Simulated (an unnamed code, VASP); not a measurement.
# One calculation of ZnCd2Se2S, two programs

The input INCAR:

```
SYSTEM = ZnCd2Se2S
PREC = Accurate
ENCUT = 520
EDIFF = 1E-6
ISMEAR = 0
SIGMA = 0.02
LREAL = .FALSE.
LASPH = .TRUE.
NELM = 60
ALGO = Normal
ISIF = 2
LWAVE = .FALSE.
LCHARG = .FALSE.
GGA = PE
NBANDS = 36
```

The input KPOINTS:

```
regular mesh
0
G
  6 6 6
  0 0 0
```

The input POSCAR:

```
ZnCd2Se2S
1.0
    2.1004301642      1.2126839207     10.3644683000
   -2.1004301642      1.2126839207     10.3644683000
    0.0000000000     -2.4253678414     10.3644683000
Zn Cd Se S
1 2 2 1
Direct
    0.2644520000      0.2644520000      0.2644520000
    0.8181040000      0.8181040000      0.8181040000
    0.0417500000      0.0417500000      0.0417500000
    0.1846060000      0.1846060000      0.1846060000
    0.9554940000      0.9554940000      0.9554940000
    0.7359120000      0.7359120000      0.7359120000
```

Input for the unnamed code:

```yaml
crystal:
  lattice:
    - [2.1004301642, 1.2126839207, 10.3644683]
    - [-2.1004301642, 1.2126839207, 10.3644683]
    - [0.0, -2.4253678414, 10.3644683]
  atoms:
    - { symbol: Zn, position: [0.264452, 0.264452, 0.264452] }
    - { symbol: Cd, position: [0.818104, 0.818104, 0.818104] }
    - { symbol: Cd, position: [0.04175, 0.04175, 0.04175] }
    - { symbol: Se, position: [0.184606, 0.184606, 0.184606] }
    - { symbol: Se, position: [0.955494, 0.955494, 0.955494] }
    - { symbol: S, position: [0.735912, 0.735912, 0.735912] }
basis:
  ecutwfc: 420
kpoints:
  mp_grid: { grid: [6, 6, 6] }
  band_path:
    path:
      - [[0.0, 0.0, 0.0], [-0.5, -0.5, -0.5], [-0.5, -0.17579329, -0.82420671]]
      - [[-0.17579329, 0.17579329, -0.5], [0.0, 0.0, -0.5], [0.0, 0.0, 0.0], [0.0, 0.33789664, -0.33789664]]
      - [[-0.33789664, 0.0, -0.66210336], [-0.5, 0.0, -0.5], [0.0, 0.0, 0.0]]
    npoints: 14
hamiltonian:
  xc: pbe
scf:
  occupations: { method: gaussian, width: 0.02 }
  n_extra_bands: 15
output:
  forces: true
  stress: true
  eigenvalues: true
  populations: true
  dos: { projected: true, de: 0.02, nscf_kmesh: { grid: [9, 9, 9] } }
  bader: true
  write_density: true
  write_potential: true
  elf: true
  volumetric_format: npy
```

Alike in both runs: task single point; functional PBE; k mesh 6 × 6 × 6; occupations gaussian, width 0.02 eV; no spin polarisation.

|  | VASP | unnamed code |
| --- | --- | --- |
| version | VASP 6.6.1 | unnamed code |
| potentials or method | VASP PAW PBE potentials, release 64 (Zn, Cd, Se, S) | scalar-relativistic, plane waves, PAW |
| plane-wave cutoff (eV) | 520 | 420 |
| valence electrons in the cell | 54 | 90 |

VASP gave:

* gap on the k mesh at the Fermi level (eV): 0.67
* least direct gap on the mesh (eV): 0.67
* pressure (GPa): 0.3
* rms of the force components (eV/Å): 0.005

Problem. Estimate the unnamed code's values.

Solution. gap on the k mesh at the Fermi level (eV): 0.67; least direct gap on the mesh (eV): 0.67; pressure (GPa): 0.0; rms of the force components (eV/Å): 0.001.

Atom by atom the forces differ by 0.005 eV/Å (rms over components). The functional is the same, so the differences come from potentials, cutoffs and numerics. VASP's potentials hold 54 valence electrons a cell and the unnamed code's 90, so a difference there can come from the potentials and not from the codes.

Time and hardware:

- unnamed code: 29 s of wall time on 4 threads of an Intel Xeon 6975P-C (Granite Rapids), started by `dft run input.yaml --threads 4 --pin off --max-ram 8192MiB --backend cpu --events-out ev --progress --plain --runs-dir out`.

Each time is that of a single run on a shared host, so it is rough. A time includes anything else that the run computed. The unnamed code was a development build.
